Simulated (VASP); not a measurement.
# Li2AlAuC6N6 (Fm-3m) in VASP: single point with PBE

Aim: the single point of Li2AlAuC6N6 with PBE.

All numbers are computed with VASP 6.6.1; they aren't measurements. Logs are shortened: lines on timing, memory, paths and dates and some standing lists are left out, and cuts for length are marked.

**1. The cell of the first run**

It takes space group Fm-3m (No. 225, cubic). The conventional cell has a = 11.227 Å, b = 11.227 Å, c = 11.227 Å, α = 90.00°, β = 90.00°, γ = 90.00°. Li (site symmetry -43m) has 12 C at 3.98 Å and 12 N at 4.06 Å and 4 Al at 4.86 Å and 4 Au at 4.86 Å within 5.2 Å. Within 2.6 Å of Al (site symmetry m-3m) lie 6 N at 1.97 Å. C (site symmetry 4mm) has 1 N at 1.17 Å within 1.6 Å. Within 3.3 Å of Au (site symmetry m-3m) lie 6 C at 2.47 Å. Within 1.6 Å of N (site symmetry 4mm) lie 1 C at 1.17 Å.

**2. Single point, PBE, collinear spin**

Input file INCAR:

```
SYSTEM = Li2AlAuC6N6
ALGO = Normal
EDIFF = 1E-6
ENCUT = 750
GGA = PE
GGA_COMPAT = .False.
ISIF = 2
ISMEAR = 0
ISPIN = 2
LASPH = .True.
LCHARG = .False.
LMAXMIX = 4
LORBIT = 11
LREAL = .False.
LWAVE = .False.
MAGMOM = 0 0 0 0 0 0 0 0 0 1 0 0 0 0 0 0
NBANDS = 55
NELM = 200
PREC = Accurate
SIGMA = 0.1
```

Input file KPOINTS:

```
k-points
0
Gamma
  4 4 4
  0 0 0
```

Input file POSCAR:

```
Li2AlAuC6N6
1.0
    0.0000000000      5.6134963742      5.6134963742
    5.6134963742      0.0000000000      5.6134963742
    5.6134963742      5.6134963742      0.0000000000
Li Al C Au N
2 1 6 1 6
Direct
    0.2500000000      0.2500000000      0.2500000000
    0.7500000000      0.7500000000      0.7500000000
    0.5000000000      0.5000000000      0.5000000000
    0.7796955454      0.2203044546      0.2203044546
    0.2203044546      0.7796955454      0.2203044546
    0.2203044546      0.2203044546      0.7796955454
    0.2203044546      0.7796955454      0.7796955454
    0.7796955454      0.2203044546      0.7796955454
    0.7796955454      0.7796955454      0.2203044546
    0.0000000000      0.0000000000      0.0000000000
    0.6751582081      0.3248417919      0.3248417919
    0.3248417919      0.6751582081      0.3248417919
    0.3248417919      0.3248417919      0.6751582081
    0.3248417919      0.6751582081      0.6751582081
    0.6751582081      0.3248417919      0.6751582081
    0.6751582081      0.6751582081      0.3248417919
```

Potentials or basis: VASP PAW PBE potentials, release 64 (Li_sv, Al, C, Au, N).

The run is started by

```
> cat potpaw_PBE.64/Li_sv/POTCAR potpaw_PBE.64/Al/POTCAR potpaw_PBE.64/C/POTCAR potpaw_PBE.64/Au/POTCAR potpaw_PBE.64/N/POTCAR > POTCAR
> mpirun -np 1 vasp_std > vasp.out
```

OUTCAR:

```text
SYSTEM = Li2AlAuC6N6
   EDIFF = 1E-6
   ENCUT = 750
   GGA = PE
   ISIF = 2
   ISMEAR = 0
   ISPIN = 2
   LASPH = .True.
   LORBIT = 11
   LREAL = .False.
   NELM = 200
   PREC = Accurate

 ion  position               nearest neighbor table
   1  0.250  0.250  0.250-
   2  0.750  0.750  0.750-
   3  0.500  0.500  0.500-  11 1.97  12 1.97  13 1.97  14 1.97  15 1.97  16 1.97
   4  0.780  0.220  0.220-  11 1.17  10 2.47
   5  0.220  0.780  0.220-  12 1.17  10 2.47
   6  0.220  0.220  0.780-  13 1.17  10 2.47
   7  0.220  0.780  0.780-  14 1.17  10 2.47
   8  0.780  0.220  0.780-  15 1.17  10 2.47
   9  0.780  0.780  0.220-  16 1.17  10 2.47
  10  0.000  0.000  0.000-   4 2.47   5 2.47   6 2.47   7 2.47   8 2.47   9 2.47
  11  0.675  0.325  0.325-   4 1.17   3 1.97
  12  0.325  0.675  0.325-   5 1.17   3 1.97
  13  0.325  0.325  0.675-   6 1.17   3 1.97
  14  0.325  0.675  0.675-   7 1.17   3 1.97
  15  0.675  0.325  0.675-   8 1.17   3 1.97
  16  0.675  0.675  0.325-   9 1.17   3 1.97

  LATTYP: Found a face centered cubic cell.
 ALAT       =    11.2269927484

  Lattice vectors:

 A1 = (   0.0000000000,   5.6134963742,   5.6134963742)
 A2 = (   5.6134963742,   0.0000000000,   5.6134963742)
 A3 = (   5.6134963742,   5.6134963742,   0.0000000000)

Analysis of symmetry for initial positions (statically):
=====================================================================
 Subroutine PRICEL returns:
 Original cell was already a primitive cell.

 Routine SETGRP: Setting up the symmetry group for a
 face centered cubic supercell.

 Subroutine GETGRP returns: Found 48 space group operations
 (whereof 48 operations were pure point group operations)
 out of a pool of 48 trial point group operations.

The static configuration has the point symmetry O_h .

Analysis of symmetry for dynamics (positions and initial velocities):
=====================================================================
 Subroutine PRICEL returns:
 Original cell was already a primitive cell.

 Routine SETGRP: Setting up the symmetry group for a
 face centered cubic supercell.

 Subroutine GETGRP returns: Found 48 space group operations
 (whereof 48 operations were pure point group operations)
 out of a pool of 48 trial point group operations.

The dynamic configuration has the point symmetry O_h .

Analysis of structural, dynamic, and magnetic symmetry:
=====================================================================
 Subroutine PRICEL returns:
 Original cell was already a primitive cell.

 Routine SETGRP: Setting up the symmetry group for a
 face centered cubic supercell.

 Subroutine GETGRP returns: Found 48 space group operations
 (whereof 48 operations were pure point group operations)
 out of a pool of 48 trial point group operations.

The overall configuration has the point symmetry O_h .

 Subroutine INISYM returns: Found 48 space group operations
 (whereof 48 operations are pure point group operations),
 and found     1 'primitive' translations

----------------------------------------------------------------------------------------

                                     Primitive cell

  volume of cell :     353.7776

  direct lattice vectors                    reciprocal lattice vectors
     0.000000000  5.613496374  5.613496374    -0.089071047  0.089071047  0.089071047
     5.613496374  0.000000000  5.613496374     0.089071047 -0.089071047  0.089071047
     5.613496374  5.613496374  0.000000000     0.089071047  0.089071047 -0.089071047

  length of vectors
     7.938682705  7.938682705  7.938682705     0.154275579  0.154275579  0.154275579

  position of ions in fractional coordinates (direct lattice)
     0.250000000  0.250000000  0.250000000
     0.750000000  0.750000000  0.750000000
     0.500000000  0.500000000  0.500000000
     0.779695545  0.220304455  0.220304455
     0.220304455  0.779695545  0.220304455
     0.220304455  0.220304455  0.779695545
[... 8 lines left out ...]
     0.675158208  0.324841792  0.675158208
     0.675158208  0.675158208  0.324841792

  ion indices of the primitive-cell ions
   primitive index   ion index
                 1           1
                 2           2
                 3           3
                 4           4
                 5           5
                 6           6
[... 8 lines left out ...]
                15          15
                16          16

----------------------------------------------------------------------------------------

 KPOINTS: k-points

Automatic generation of k-mesh.
 Grid dimensions read from file:
 generate k-points for:    4    4    4

 Generating k-lattice:

  Cartesian coordinates                     Fractional coordinates (reciprocal lattice)
    -0.022267762  0.022267762  0.022267762     0.250000000  0.000000000  0.000000000
     0.022267762 -0.022267762  0.022267762     0.000000000  0.250000000  0.000000000
     0.022267762  0.022267762 -0.022267762     0.000000000  0.000000000  0.250000000

  Length of vectors
     0.038568895  0.038568895  0.038568895

  Shift w.r.t. Gamma in fractional coordinates (k-lattice)
     0.000000000  0.000000000  0.000000000

 Subroutine IBZKPT returns following result:
 ===========================================

 Found      8 irreducible k-points:

 Following reciprocal coordinates:
            Coordinates               Weight
  0.000000  0.000000  0.000000      1.000000
  0.250000  0.000000  0.000000      8.000000
  0.500000  0.000000  0.000000      4.000000
  0.250000  0.250000  0.000000      6.000000
  0.500000  0.250000  0.000000     24.000000
 -0.250000  0.250000  0.000000     12.000000
  0.500000  0.500000  0.000000      3.000000
 -0.250000  0.500000  0.250000      6.000000
   k-points           NKPTS =      8   k-points in BZ     NKDIM =      8   number of bands    NBANDS=     55
   number of dos      NEDOS =    301   number of ions     NIONS =     16
   total plane-waves  NPLWV = 373248
   dimension x,y,z NGX =    72 NGY =   72 NGZ =   72
   dimension x,y,z NGXF=   144 NGYF=  144 NGZF=  144
   ions per type =               2   1   6   1   6
   NGX,Y,Z   is equivalent  to a cutoff of  15.08, 15.08, 15.08 a.u.
   NGXF,Y,Z  is equivalent  to a cutoff of  30.16, 30.16, 30.16 a.u.
 SYSTEM =  Li2AlAuC6N6
   PREC   = accura    normal or accurate (medium, high low for compatibility)
   ISTART =      0    job   : 0-new  1-cont  2-samecut
   ICHARG =      2    charge: 1-file 2-atom 10-const
   ISPIN  =      2    spin polarized calculation?
   LNONCOLLINEAR =      F non collinear calculations
   LSORBIT =      F    spin-orbit coupling
   LASPH  =      T    aspherical Exc in radial PAW
   ENCUT  =  750.0 eV  55.12 Ry    7.42 a.u.  17.73 17.73 17.73*2*pi/ulx,y,z
   NELM   =    200;   NELMIN=  2; NELMDL= -5     # of ELM steps
   EDIFF  = 0.1E-05   stopping-criterion for ELM
   LREAL  =      F    real-space projection
   EDIFFG = 0.1E-04   stopping-criterion for IOM
   NSW    =      0    number of steps for IOM
   IBRION =     -1    ionic relax: 0-MD 1-quasi-New 2-CG
   NFREE  =      0    steps in history (QN), initial steepest desc. (CG)
   ISIF   =      2    stress and relaxation
   ISYM   =      2    0-nonsym 1-usesym 2-fastsym
   POTIM  = 0.5000    time-step for ionic-motion
   TEBEG  =    0.0;   TEEND  =   0.0 temperature during run
   PSTRESS=    0.0 pullay stress
   NELECT =      74.0000    total number of electrons
   NUPDOWN=      -1.0000    fix difference up-down
   EMIN   =  10.00;   EMAX   =-10.00  energy-range for DOS
   EFERMI =   0.00;   METHOD = LEGACY
   ISMEAR =     0;   SIGMA  =   0.10  broadening in eV -4-tet -1-fermi 0-gaus
   EFERMI_NEDOS =   21; number of points for ismear=-14 and -15
   IALGO  =     38    algorithm
   IMIX   =      4    mixing-type and parameters
     AMIX     =   0.40;   BMIX     =  1.00
     AMIX_MAG =   1.60;   BMIX_MAG =  1.00
  volume/ion in A,a.u.               =      22.11       149.21
  Fermi-wavevector in a.u.,A,eV,Ry     =   0.971796  1.836429 12.849183  0.944388
  Thomas-Fermi vector in A             =   2.102043
   LORBIT       =     11    0 simple, 1 ext, 2 COOP (PROOUT), +10 PAW based schemes
   GGA     = PE    functional components
   LHFCALC =     F    Hartree Fock is set to
   AEXX    =    0.0000 exact exchange contribution
   IVDW    =     0    specifies the selected vdW correction
   LEPSILON=     F    determine dielectric tensor
   LRPA    =     F    only Hartree local field effects (RPA)
 spin polarized calculation
 Gauss-broadening in eV      SIGMA  =   0.10
  energy-cutoff  :      750.00
  volume of cell :      353.78
 maximum number of plane-waves:     16529
 NGX is ok and might be reduce to    72

 number of electron      73.9999994 magnetization       0.0000637

 number of electron      73.9999994 magnetization      -0.0000398

 Free energy of the ion-electron system (eV)
  ---------------------------------------------------
  ext. energy  EPLUGINS =         0.00000000
  ---------------------------------------------------
  free energy    TOTEN  =      -109.96187583 eV

  energy without entropy =     -109.96187211  energy(sigma->0) =     -109.96187397

 E-fermi :   1.3297     XC(G=0):  -6.5454

 val. band max:        1.0411430319   @ k =   0.5000   0.5000   0.0000
 cond. band min:       1.5798243320   @ k =   0.0000   0.0000   0.0000
 fundamental gap:      0.5386813001
 Fermi energy:         1.3297489351

 spin component 1

 k-point     1 :       0.0000    0.0000    0.0000
  band No.  band energies     occupation
      1     -50.1487      1.00000
      2     -50.1487      1.00000
      3     -18.1366      1.00000
      4     -17.8262      1.00000
      5     -17.8261      1.00000
      6     -17.8261      1.00000
[... 41 lines left out ...]
     48       4.7996      0.00000
     49       4.8616      0.00000
[... 362 lines left out ...]
     48       4.3272      0.00000
     49       4.3559      0.00000
 Fermi energy:         1.3297489351

 spin component 2

 k-point     1 :       0.0000    0.0000    0.0000
  band No.  band energies     occupation
      1     -50.1487      1.00000
      2     -50.1487      1.00000
      3     -18.1366      1.00000
      4     -17.8262      1.00000
      5     -17.8261      1.00000
      6     -17.8261      1.00000
[... 41 lines left out ...]
     48       4.7996      0.00000
     49       4.8615      0.00000
[... 362 lines left out ...]
     48       4.3272      0.00000
     49       4.3559      0.00000
 [bands above 49 left out]

------------------------ aborting loop because EDIFF is reached ----------------------------------------

  FORCE on cell =-STRESS in cart. coord.  units (eV):
  Direction    XX          YY          ZZ          XY          YZ          ZX
  --------------------------------------------------------------------------------------
  -------------------------------------------------------------------------------------
  Total        0.5405668      0.5405668      0.5405668     -0.0000000      0.0000000     -0.0000000
  in kB        2.4481027      2.4481027      2.4481027     -0.0000000      0.0000000     -0.0000000
  external PRESSURE =       2.4481027 kB  Pullay stress =       0.0000000 kB

 VOLUME and BASIS-vectors are now :
 -----------------------------------------------------------------------------
  energy-cutoff  :      750.00
  volume of cell :      353.78
      direct lattice vectors                 reciprocal lattice vectors
     0.000000000  5.613496374  5.613496374    -0.089071047  0.089071047  0.089071047
     5.613496374  0.000000000  5.613496374     0.089071047 -0.089071047  0.089071047
     5.613496374  5.613496374  0.000000000     0.089071047  0.089071047 -0.089071047

 POSITION                                       TOTAL-FORCE (eV/Angst)
 -----------------------------------------------------------------------------------
      2.80675      2.80675      2.80675        -0.000000     -0.000000     -0.000000
      8.42024      8.42024      8.42024         0.000000      0.000000      0.000000
      5.61350      5.61350      5.61350         0.000000     -0.000000     -0.000000
      2.47336      5.61350      5.61350        -0.358913      0.000000      0.000000
      5.61350      2.47336      5.61350         0.000000     -0.358913      0.000000
      5.61350      5.61350      2.47336         0.000000      0.000000     -0.358913
[... 8 lines left out ...]
      5.61350      7.58000      5.61350         0.000000     -0.375539      0.000000
      5.61350      5.61350      7.58000         0.000000      0.000000     -0.375539
 -----------------------------------------------------------------------------------
    total drift:                                0.000000      0.000000     -0.000000

  FREE ENERGIE OF THE ION-ELECTRON SYSTEM (eV)
  ---------------------------------------------------
  free  energy   TOTEN  =      -109.9618758309 eV

  energy  without entropy=     -109.9618721068  energy(sigma->0) =     -109.96187397

 total charge

# of ion       s       p       d       tot
------------------------------------------
    1        1.982   0.001   0.000   1.983
    2        1.982   0.001   0.000   1.983
    3        0.285   0.386   0.000   0.672
    4        0.973   1.549   0.000   2.522
    5        0.973   1.549   0.000   2.522
    6        0.973   1.549   0.000   2.522
[... 8 lines left out ...]
   15        1.307   2.612   0.000   3.919
   16        1.307   2.612   0.000   3.919
--------------------------------------------------
tot         18.270  25.615   8.905  52.789

 magnetization (x)

# of ion       s       p       d       tot
------------------------------------------
    1        0.000   0.000   0.000   0.000
    2        0.000   0.000   0.000   0.000
    3        0.000  -0.000   0.000  -0.000
    4        0.000  -0.000   0.000   0.000
    5        0.000  -0.000   0.000   0.000
    6        0.000  -0.000   0.000   0.000
[... 8 lines left out ...]
   15       -0.000  -0.000   0.000  -0.000
   16       -0.000  -0.000   0.000  -0.000
--------------------------------------------------
tot          0.000  -0.000   0.000   0.000
```

It took 36 min on 1 thread of Intel Xeon 8259CL, shared host; peak memory 1.3 GiB.

What came out:

```
Free energy                                           : -109.9619 eV
Pressure                                              : 0.2 GPa
Largest force                                         : 0.376 eV/Å
Band gap on the k mesh                                : 0.54 eV (least direct gap 0.56 eV)
Net moment                                            : 0.00 μB per cell
Valence electrons inside the program's atomic spheres : Li 1.98; Al 0.67; C 2.52; Au 9.50; N 3.92
```

Forces in eV/Å, atoms in the order of the input:
```
Li   0.000  0.000  0.000
Li   0.000  0.000  0.000
Al   0.000  0.000  0.000
C   -0.359  0.000  0.000
C    0.000 -0.359  0.000
C    0.000  0.000 -0.359
C    0.359  0.000  0.000
C    0.000  0.359  0.000
C    0.000  0.000  0.359
Au   0.000  0.000  0.000
N    0.376  0.000  0.000
N    0.000  0.376  0.000
N    0.000  0.000  0.376
N   -0.376  0.000  0.000
N    0.000 -0.376  0.000
N    0.000  0.000 -0.376
```

Caveat: spin-orbit coupling is left out, which moves the levels of the heavy elements. A k mesh can miss the band edges.
